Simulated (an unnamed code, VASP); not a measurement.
## One calculation of Ca2Sn2N, two programs

The input INCAR:

```
SYSTEM = Ca2Sn2N
ALGO = Normal ; EDIFF = 1E-6
EDIFFG = -0.08 ; ENCUT = 600
GGA = PE ; IBRION = 2
ISIF = 3 ; ISMEAR = 0
LASPH = .True. ; LCHARG = .False.
LREAL = .False. ; LWAVE = .False.
NELM = 100 ; NSW = 36
PREC = Accurate ; SIGMA = 0.2
```

Contents of KPOINTS:

```
k-points
0
Gamma
  4 3 3
  0 0 0
```

POSCAR

```
Ca2Sn2N
1.0
    4.2794146100      0.0000000000      0.0000000000
    0.0000000000      6.6462568500      0.0000000000
   -1.0466319700      0.0000000000      4.9465496800
Ca Sn N
2 2 1
Direct
    0.1483896500      0.7370546300      0.0245186000
    0.1483896500      0.2629453700      0.0245186000
    0.3582715200      0.0000000000      0.4591681000
    0.5862923000      0.5000000000      0.3064296300
    0.3898856300      0.0000000000      0.9164029500
```

Input for the unnamed code:

```yaml
crystal:
  lattice:
    - [4.27941461, 0.0, 0.0]
    - [0.0, 6.64625685, 0.0]
    - [-1.04663197, 0.0, 4.94654968]
  atoms:
    - { symbol: Ca, position: [0.14838965, 0.73705463, 0.0245186] }
    - { symbol: Ca, position: [0.14838965, 0.26294537, 0.0245186] }
    - { symbol: Sn, position: [0.35827152, 0.0, 0.4591681] }
    - { symbol: Sn, position: [0.5862923, 0.5, 0.30642963] }
    - { symbol: "N", position: [0.38988563, 0.0, 0.91640295] }
basis:
  ecutwfc: 420
kpoints:
  mp_grid: { grid: [4, 3, 3] }
hamiltonian:
  xc: pbe
scf:
  occupations: { method: gaussian, width: 0.2 }
  lower_state_search: "off"
output:
  forces: true
  stress: true
  eigenvalues: true
relax:
  adjacent_minimum: "off"
  f_tol: 0.08
  max_steps: 16
  cell: { stress_tol: 0.8 }
```

Alike in both runs: task relaxation of cell and atoms; functional PBE; k mesh 4 × 3 × 3; occupations gaussian, width 0.2 eV; no spin polarisation.

```csv
,VASP,unnamed code
version,VASP 6.6.1,unnamed code
potentials or method,"VASP PAW PBE potentials, release 64 (Ca_sv, Sn_d, N)","scalar-relativistic, plane waves, PAW"
plane-wave cutoff (eV),600,420
valence electrons in the cell,53,53
```

The unnamed code gave:

- gap on the k mesh at the Fermi level, each at its own relaxed structure (eV): none
- relaxed volume (Å³/atom): 23.57
- relaxed length of the cell vector where the two differ most in proportion (Å): 5.189

Problem. Which values does VASP return?

Solution. gap on the k mesh at the Fermi level, each at its own relaxed structure (eV): none; relaxed volume (Å³/atom): 23.55; relaxed length of the cell vector where the two differ most in proportion (Å): 5.170.

A gap of «none» marks a metal or a gap that the smearing closes.

The k mesh is coarse, so the values compare programs but aren't converged. Noted on VASP's run: the volume moved by over 15 %.

Run times:

|  | unnamed code | VASP |
| --- | --- | --- |
| wall time | 26 s | not given |
| run on | 1 thread | 1 core |
| processor | AMD EPYC 9R45 (Zen 5) | virtual AMD Turin |
| launch command | `dft run input.yaml --threads 1 --pin off --max-ram 2560MiB --backend cpu --events-out ev --progress --plain --runs-dir out` | `mpirun -np 1 vasp_std > vasp.out` |

Each time is that of a single run on a host shared with other jobs, which can slow it. The unnamed code's time covers its whole relaxation, of 12 steps. The unnamed code was a development build. These times show the scale of the cost.
